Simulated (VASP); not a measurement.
Write the native input for VASP 6.6.1 that does the following.

- Task: single point
- Functional: PBEsol
- Potentials or basis: VASP PAW PBE potentials, release 64 (Co, Sn_d)
- Cutoff: 520 eV
- k mesh: 3 × 3 × 2
- Occupations: gaussian, width 0.1 eV
- Spin: collinear spin, ferromagnetic start
- Starting moments: [1.25, 1.25, 0.55, 0.0, 0.0] μB
- Dipole correction: no
- Further INCAR settings: ALGO = Normal; EDIFF = 1e-06; NBANDS = 40

The structure of Co3Sn2 lies in POSCAR:

```
Co3Sn2
1.0
    4.1734728957      0.0000000000      0.0000000000
   -2.0867364479      3.6143335496      0.0000000000
    0.0000000000      0.0000000000      5.0312540309
Co Sn
3 2
Direct
    0.0000000000      0.0000000000      0.7460613733
    0.0000000000      0.0000000000      0.2539386267
    0.6666666667      0.3333333333      0.0000000000
    0.6666666667      0.3333333333      0.5000000000
    0.3333333333      0.6666666667      0.0000000000
```

These files were run (other wordings do the same):

INCAR

```
SYSTEM = Co3Sn2
ALGO = Normal
EDIFF = 1E-6
ENCUT = 520
GGA = PS
ISIF = 2
ISMEAR = 0
ISPIN = 2
LASPH = .True.
LCHARG = .False.
LMAXMIX = 4
LORBIT = 11
LREAL = .False.
LWAVE = .False.
MAGMOM = 1.25 1.25 0.55 0 0
NBANDS = 40
NELM = 150
PREC = Accurate
SIGMA = 0.1
```

KPOINTS

```
k-points
0
Gamma
  3 3 2
  0 0 0
```

Potentials or basis: VASP PAW PBE potentials, release 64 (Co, Sn_d).

Launch:

```bash
$ cat potpaw_PBE.64/Co/POTCAR potpaw_PBE.64/Sn_d/POTCAR > POTCAR
$ mpirun -np 1 vasp_std > vasp.out
```

Results of the run:

```
Pressure                                              : -0.1 GPa
Net moment                                            : 3.69 μB per cell
Site moments                                          : Co +1.41, +0.91 (each value once); Sn -0.02, -0.04 μB
Valence electrons inside the program's atomic spheres : Co 8.16, 8.50 (each value once); Sn 12.43, 12.57
```

Caveat: the k points lie up to 0.62 Å⁻¹ apart; the PAW data sets were made with another functional, which shifts forces and pressure a little.

It took 54 s on 1 thread of Intel(R) Xeon(R) Platinum 8259CL CPU @ 2.50GHz (Skylake/Cascade Lake), with other jobs on the host, peak memory 0.23 GiB.
